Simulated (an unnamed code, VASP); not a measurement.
Two plane-wave programs on SiC

```
Si C
1.0
     3.16861    0.00000    0.00000
    -1.58430    2.74410    0.00000
     0.00000    0.00000    5.41325
Si C
2 2
Direct
  0.33333 0.66667 0.00460
  0.66667 0.33333 0.50460
  0.33333 0.66667 0.38040
  0.66667 0.33333 0.88040
```

Alike in both runs: functional LDA; k mesh 12 × 12 × 6; occupations gaussian, width 0.05 eV; no spin polarisation.

The unnamed code relaxed the structure, and its values are those at the end. VASP's run is a single point on that final structure, the one shown.

|  | VASP | unnamed code |
| --- | --- | --- |
| version | VASP 6.6.1 | unnamed code |
| potentials or method | VASP PAW LDA potentials, release 64 (Si, C), cutoff 520 eV | scalar-relativistic, plane waves, PAW |
| valence electrons in the cell | 16 | 16 |

|  | VASP | unnamed code | unnamed code less VASP |
| --- | --- | --- | --- |
| gap on the k mesh at the Fermi level (eV) | 2.24 | 2.25 | +0.015 |
| least direct gap on the mesh (eV) | 3.95 | 3.96 | +0.009 |
| pressure (GPa) | -24.8 | -25.1 | -0.34 |

LDA's correlation is that of Perdew and Zunger in VASP and of Perdew and Wang (1992) in the unnamed code. The unnamed code's warnings: stress scf threshold loose.

How long it took:

- unnamed code: 23 s of wall time on 1 thread of an Arm Neoverse N1, started by `dft run input.yaml --threads 1 --pin off --max-ram 2048MiB --backend cpu --events-out ev --progress --plain --runs-dir out`.

Each time is that of a single run on a host shared with other jobs, which can slow it. The unnamed code's time covers its whole relaxation, of 2 steps. The unnamed code was a development build.
